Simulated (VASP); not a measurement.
# AlGaN2 (P-4m2) in VASP: single point with r2SCAN

Aim: the single point of AlGaN2 with r2SCAN.

Everything below comes from runs of VASP 6.6.1. Logs are shortened: lines on timing, memory, paths and dates and some standing lists are left out, and cuts for length are marked.

## 1. The cell of the first run

The structure is tetragonal, space group P-4m2 (No. 115). The conventional cell has a = 3.229 Å, b = 3.229 Å, c = 4.185 Å, α = 90.00°, β = 90.00°, γ = 90.00°. Al (site symmetry -4m2) has 4 N at 1.90 Å within 2.5 Å. Within 2.6 Å of Ga (site symmetry -4m2) lie 4 N at 1.95 Å. Within 2.5 Å of N (site symmetry 2mm) lie 2 Al at 1.90 Å and 2 Ga at 1.95 Å.

## 2. Single point, r2SCAN

File POSCAR:

```
AlGaN2
1.0
    3.2293986565      0.0000000000      0.0000000000
    0.0000000000      3.2293986565      0.0000000000
    0.0000000000      0.0000000000      4.1846367088
Al Ga N
1 1 2
Direct
    0.5000000000      0.5000000000      0.5000000000
    0.0000000000      0.0000000000      0.0000000000
    0.5000000000      0.0000000000      0.7382648100
    0.0000000000      0.5000000000      0.2617351900
```

File INCAR.step1:

```
PREC     = Accurate       # precision mode
ENCUT    = 1460           # plane-wave cutoff, eV
ISMEAR   = 0              # smearing method
SIGMA    = 0.05           # smearing width, eV
LREAL    = F              # projectors in reciprocal space
LASPH    = T              # aspherical terms in the spheres
NELM     = 120            # most SCF steps
NBANDS   = 21             # bands
GGA      = PE             # functional
ALGO     = Normal         # electronic algorithm
EDIFF    = 1E-5           # SCF threshold, eV
LWAVE    = T              # write WAVECAR
LCHARG   = F              # write CHGCAR
GGA_COMPAT= F
```

File INCAR.step2:

```
PREC     = Accurate       # precision mode
ENCUT    = 1460           # plane-wave cutoff, eV
EDIFF    = 1E-6           # SCF threshold, eV
ISMEAR   = 0              # smearing method
SIGMA    = 0.05           # smearing width, eV
LREAL    = F              # projectors in reciprocal space
LASPH    = T              # aspherical terms in the spheres
NELM     = 120            # most SCF steps
ALGO     = Normal         # electronic algorithm
ISIF     = 2              # what is computed and relaxed
LWAVE    = F              # write WAVECAR
LCHARG   = T              # write CHGCAR
METAGGA  = R2SCAN         # meta-GGA
LMIXTAU  = T            
LELF     = T              # ELF
LVHAR    = T            
NBANDS   = 21             # bands
ISTART   = 1            
GGA_COMPAT= F
```

File KPOINTS:

```
regular mesh
0
Gamma
  8 8 6
```

Potentials or basis: VASP PAW PBE potentials, release 64 (Al, Ga_d, N_h).

Launch:

```
$ cat potpaw_PBE.64/Al/POTCAR potpaw_PBE.64/Ga_d/POTCAR potpaw_PBE.64/N_h/POTCAR > POTCAR
$ cp INCAR.step1 INCAR
$ mpirun -np 1 vasp_std > vasp.out
$ cp INCAR.step2 INCAR
$ mpirun -np 1 vasp_std > vasp.out
```

OUTCAR:

```text
PREC = Accurate
   ENCUT = 1460
   EDIFF = 1E-6
   ISMEAR = 0
   LREAL = F
   LASPH = T
   NELM = 120
   ISIF = 2
   METAGGA = R2SCAN
   ISTART = 1

 ion  position               nearest neighbor table
   1  0.500  0.500  0.500-   3 1.90   4 1.90   3 1.90   4 1.90   2 3.10   2 3.10   2 3.10   2 3.10
                             2 3.10   2 3.10   2 3.10   2 3.10
   2  0.000  0.000  0.000-   3 1.95   4 1.95   4 1.95   3 1.95   1 3.10   1 3.10   1 3.10   1 3.10
                             1 3.10   1 3.10   1 3.10   1 3.10
   3  0.500  0.000  0.738-   1 1.90   1 1.90   2 1.95   2 1.95
   4  0.000  0.500  0.262-   1 1.90   1 1.90   2 1.95   2 1.95

  LATTYP: Found a simple tetragonal cell.
 ALAT       =     3.2293986565
 C/A-ratio  =     1.2957944044

  Lattice vectors:

 A1 = (   3.2293986565,   0.0000000000,   0.0000000000)
 A2 = (   0.0000000000,   3.2293986565,   0.0000000000)
 A3 = (   0.0000000000,   0.0000000000,   4.1846367088)

Analysis of symmetry for initial positions (statically):
=====================================================================
 Subroutine PRICEL returns:
 Original cell was already a primitive cell.

 Routine SETGRP: Setting up the symmetry group for a
 simple tetragonal supercell.

 Subroutine GETGRP returns: Found  8 space group operations
 (whereof  8 operations were pure point group operations)
 out of a pool of 16 trial point group operations.

The static configuration has the point symmetry D_2d.

Analysis of symmetry for dynamics (positions and initial velocities):
=====================================================================
 Subroutine PRICEL returns:
 Original cell was already a primitive cell.

 Routine SETGRP: Setting up the symmetry group for a
 simple tetragonal supercell.

 Subroutine GETGRP returns: Found  8 space group operations
 (whereof  8 operations were pure point group operations)
 out of a pool of 16 trial point group operations.

The dynamic configuration has the point symmetry D_2d.

 Subroutine INISYM returns: Found  8 space group operations
 (whereof  8 operations are pure point group operations),
 and found     1 'primitive' translations

----------------------------------------------------------------------------------------

                                     Primitive cell

  volume of cell :      43.6416

  direct lattice vectors                    reciprocal lattice vectors
     3.229398656  0.000000000  0.000000000     0.309655173  0.000000000  0.000000000
     0.000000000  3.229398656  0.000000000     0.000000000  0.309655173  0.000000000
     0.000000000  0.000000000  4.184636709     0.000000000  0.000000000  0.238969370

  length of vectors
     3.229398656  3.229398656  4.184636709     0.309655173  0.309655173  0.238969370

  position of ions in fractional coordinates (direct lattice)
     0.500000000  0.500000000  0.500000000
     0.000000000  0.000000000  0.000000000
     0.500000000  0.000000000  0.738264810
     0.000000000  0.500000000  0.261735190

  ion indices of the primitive-cell ions
   primitive index   ion index
                 1           1
                 2           2
                 3           3
                 4           4

----------------------------------------------------------------------------------------

 KPOINTS: regular mesh

Automatic generation of k-mesh.
 Grid dimensions read from file:
 generate k-points for:    8    8    6

 Generating k-lattice:

  Cartesian coordinates                     Fractional coordinates (reciprocal lattice)
     0.038706897  0.000000000  0.000000000     0.125000000  0.000000000  0.000000000
     0.000000000  0.038706897  0.000000000     0.000000000  0.125000000  0.000000000
     0.000000000  0.000000000  0.039828228     0.000000000  0.000000000  0.166666667

  Length of vectors
     0.038706897  0.038706897  0.039828228

  Shift w.r.t. Gamma in fractional coordinates (k-lattice)
     0.000000000  0.000000000  0.000000000

 Subroutine IBZKPT returns following result:
 ===========================================

 Found     60 irreducible k-points:

 Following reciprocal coordinates:
            Coordinates               Weight
  0.000000  0.000000  0.000000      1.000000
  0.125000  0.000000  0.000000      4.000000
  0.250000  0.000000  0.000000      4.000000
  0.375000  0.000000  0.000000      4.000000
  0.500000  0.000000  0.000000      2.000000
  0.125000  0.125000  0.000000      4.000000
[... 16 lines left out ...]
  0.375000  0.125000  0.166667     16.000000
  0.500000  0.125000  0.166667      8.000000
 [... further k-points ...]
   k-points           NKPTS =     60   k-points in BZ     NKDIM =     60   number of bands    NBANDS=     21
   number of dos      NEDOS =    301   number of ions     NIONS =      4
   total plane-waves  NPLWV =  86400
   dimension x,y,z NGX =    40 NGY =   40 NGZ =   54
   dimension x,y,z NGXF=    80 NGYF=   80 NGZF=  108
   ions per type =               1   1   2
   NGX,Y,Z   is equivalent  to a cutoff of  20.59, 20.59, 21.45 a.u.
   NGXF,Y,Z  is equivalent  to a cutoff of  41.18, 41.18, 42.91 a.u.
 SYSTEM =  unknown system
   PREC   = accura    normal or accurate (medium, high low for compatibility)
   ISTART =      1    job   : 0-new  1-cont  2-samecut
   ICHARG =      0    charge: 1-file 2-atom 10-const
   ISPIN  =      1    spin polarized calculation?
   LNONCOLLINEAR =      F non collinear calculations
   LSORBIT =      F    spin-orbit coupling
   LASPH  =      T    aspherical Exc in radial PAW
   ENCUT  = 1460.0 eV 107.31 Ry   10.36 a.u.  10.06 10.06 13.04*2*pi/ulx,y,z
   NELM   =    120;   NELMIN=  2; NELMDL=  0     # of ELM steps
   EDIFF  = 0.1E-05   stopping-criterion for ELM
   LREAL  =      F    real-space projection
[... 7 lines left out ...]
   TEBEG  =    0.0;   TEEND  =   0.0 temperature during run
   PSTRESS=    0.0 pullay stress
   NELECT =      26.0000    total number of electrons
   NUPDOWN=      -1.0000    fix difference up-down
   EMIN   =  10.00;   EMAX   =-10.00  energy-range for DOS
   EFERMI =   0.00;   METHOD = LEGACY
   ISMEAR =     0;   SIGMA  =   0.05  broadening in eV -4-tet -1-fermi 0-gaus
   EFERMI_NEDOS =   21; number of points for ismear=-14 and -15
   IALGO  =     38    algorithm
   IMIX   =      4    mixing-type and parameters
     AMIX     =   0.40;   BMIX     =  1.00
     AMIX_MAG =   1.60;   BMIX_MAG =  1.00
  volume/ion in A,a.u.               =      10.91        73.63
  Fermi-wavevector in a.u.,A,eV,Ry     =   1.377523  2.603141 25.818009  1.897570
  Thomas-Fermi vector in A             =   2.502669
   LORBIT       =      0    0 simple, 1 ext, 2 COOP (PROOUT), +10 PAW based schemes
   METAGGA = R2SCAN    functional components
   LHFCALC =     F    Hartree Fock is set to
   AEXX    =    0.0000 exact exchange contribution
   IVDW    =     0    specifies the selected vdW correction
   LEPSILON=     F    determine dielectric tensor
   LRPA    =     F    only Hartree local field effects (RPA)
 non-spin polarized calculation
 Gauss-broadening in eV      SIGMA  =   0.05
  energy-cutoff  :     1460.00
  volume of cell :       43.64
 maximum number of plane-waves:      5560
   NGX = 21   NGY = 21   NGZ = 27

 number of electron      26.0000000 magnetization

 Free energy of the ion-electron system (eV)
  ---------------------------------------------------
  ext. energy  EPLUGINS =         0.00000000
  ---------------------------------------------------
  free energy    TOTEN  =       -41.00133124 eV

  energy without entropy =      -41.00133124  energy(sigma->0) =      -41.00133124

 E-fermi :   5.9580     XC(G=0): -12.0660

 val. band max:        5.6903139986   @ k =   0.0000   0.0000   0.0000
 cond. band min:       9.0348353197   @ k =   0.0000   0.0000   0.0000
 fundamental gap:      3.3445213212
 Fermi energy:         5.9579553397

 k-point     1 :       0.0000    0.0000    0.0000
  band No.  band energies     occupation
      1     -10.5796      2.00000
      2      -8.9495      2.00000
      3      -7.6553      2.00000
      4      -7.6553      2.00000
      5      -7.5846      2.00000
      6      -7.4053      2.00000
[... 13 lines left out ...]
     20      20.4183      0.00000
     21      21.3116      0.00000

 k-point     2 :       0.1250    0.0000    0.0000
  band No.  band energies     occupation
      1     -10.4525      2.00000
      2      -8.9547      2.00000
      3      -7.6529      2.00000
      4      -7.6504      2.00000
      5      -7.5691      2.00000
      6      -7.4156      2.00000
[... 13 lines left out ...]
     20      20.1865      0.00000
     21      20.7499      0.00000

 k-point     3 :       0.2500    0.0000    0.0000
  band No.  band energies     occupation
      1     -10.1077      2.00000
      2      -8.9851      2.00000
      3      -7.6473      2.00000
      4      -7.6148      2.00000
      5      -7.5119      2.00000
      6      -7.4403      2.00000
[... 13 lines left out ...]
     20      19.5337      0.00000
     21      19.6202      0.00000

 k-point     4 :       0.3750    0.0000    0.0000
  band No.  band energies     occupation
      1      -9.6640      2.00000
      2      -9.0770      2.00000
      3      -7.6415      2.00000
      4      -7.5664      2.00000
      5      -7.4649      2.00000
      6      -7.3352      2.00000
[... 13 lines left out ...]
     20      18.6797      0.00000
     21      18.8341      0.00000

 k-point     5 :       0.5000    0.0000    0.0000
  band No.  band energies     occupation
      1      -9.3265      2.00000
      2      -9.2546      2.00000
      3      -7.6390      2.00000
      4      -7.5491      2.00000
      5      -7.4751      2.00000
      6      -7.0534      2.00000
[... 13 lines left out ...]
     20      18.1043      0.00000
     21      18.4803      0.00000
[... 382 lines left out ...]
     20      18.8033      0.00000
     21      20.4376      0.00000

 k-point    22 :       0.2500    0.1250    0.1667
  band No.  band energies     occupation
      1      -9.9090      2.00000
      2      -9.0043      2.00000
      3      -7.6573      2.00000
      4      -7.5636      2.00000
      5      -7.4983      2.00000
      6      -7.4439      2.00000
[... 13 lines left out ...]
     20      19.0628      0.00000
     21      19.7894      0.00000

 k-point    23 :       0.3750    0.1250    0.1667
  band No.  band energies     occupation
      1      -9.5360      2.00000
      2      -9.0656      2.00000
      3      -7.6434      2.00000
      4      -7.5284      2.00000
      5      -7.4846      2.00000
      6      -7.2622      2.00000
[... 13 lines left out ...]
     20      18.9027      0.00000
     21      19.1530      0.00000

 k-point    24 :       0.5000    0.1250    0.1667
  band No.  band energies     occupation
      1      -9.2849      2.00000
      2      -9.1822      2.00000
      3      -7.6383      2.00000
      4      -7.5167      2.00000
      5      -7.4947      2.00000
      6      -6.9810      2.00000
[... 13 lines left out ...]
     20      18.7333      0.00000
     21      18.8840      0.00000

 [... further k-points ...]

------------------------ aborting loop because EDIFF is reached ----------------------------------------

  FORCE on cell =-STRESS in cart. coord.  units (eV):
  Direction    XX          YY          ZZ          XY          YZ          ZX
  --------------------------------------------------------------------------------------
  -------------------------------------------------------------------------------------
  Total       -1.0681524     -1.0681524      1.4815723      0.0000000      0.0000000      0.0000000
  in kB      -39.2141407    -39.2141407     54.3916665      0.0000000      0.0000000      0.0000000
  external PRESSURE =      -8.0122050 kB  Pullay stress =       0.0000000 kB

 VOLUME and BASIS-vectors are now :
 -----------------------------------------------------------------------------
  energy-cutoff  :     1460.00
  volume of cell :       43.64
      direct lattice vectors                 reciprocal lattice vectors
     3.229398656  0.000000000  0.000000000     0.309655173  0.000000000  0.000000000
     0.000000000  3.229398656  0.000000000     0.000000000  0.309655173  0.000000000
     0.000000000  0.000000000  4.184636709     0.000000000  0.000000000  0.238969370

 POSITION                                       TOTAL-FORCE (eV/Angst)
 -----------------------------------------------------------------------------------
      1.61470      1.61470      2.09232        -0.000000     -0.000000     -0.000000
      0.00000      0.00000      0.00000        -0.000000      0.000000     -0.000000
      1.61470      0.00000      3.08937         0.000000      0.000000     -0.142468
      0.00000      1.61470      1.09527        -0.000000      0.000000      0.142468
 -----------------------------------------------------------------------------------
    total drift:                                0.000000      0.000000     -0.000000

  FREE ENERGIE OF THE ION-ELECTRON SYSTEM (eV)
  ---------------------------------------------------
  free  energy   TOTEN  =       -41.0013312393 eV

  energy  without entropy=      -41.0013312393  energy(sigma->0) =      -41.00133124
```

Wall time 13 min (1 thread of Intel Xeon Platinum 8259CL at 2.50GHz (Skylake/Cascade Lake), shared host); peak memory 0.5 GiB.

Results:

- Free energy: -41.0013 eV
- Pressure: -0.8 GPa
- Largest force: 0.142 eV/Å
- Band gap on the k mesh: 3.34 eV

Forces on the atoms (eV/Å):
```
Al   0.000  0.000  0.000
Ga   0.000  0.000  0.000
N    0.000  0.000 -0.142
N    0.000  0.000  0.142
```

Stress tensor (GPa, compression positive):
```
-3.92  0.00  0.00
 0.00 -3.92  0.00
 0.00  0.00  5.44
```

Caveat: the stress differs along the axes, from -4 to 5 GPa; the PAW data sets were made with another functional, which shifts forces and pressure a little.
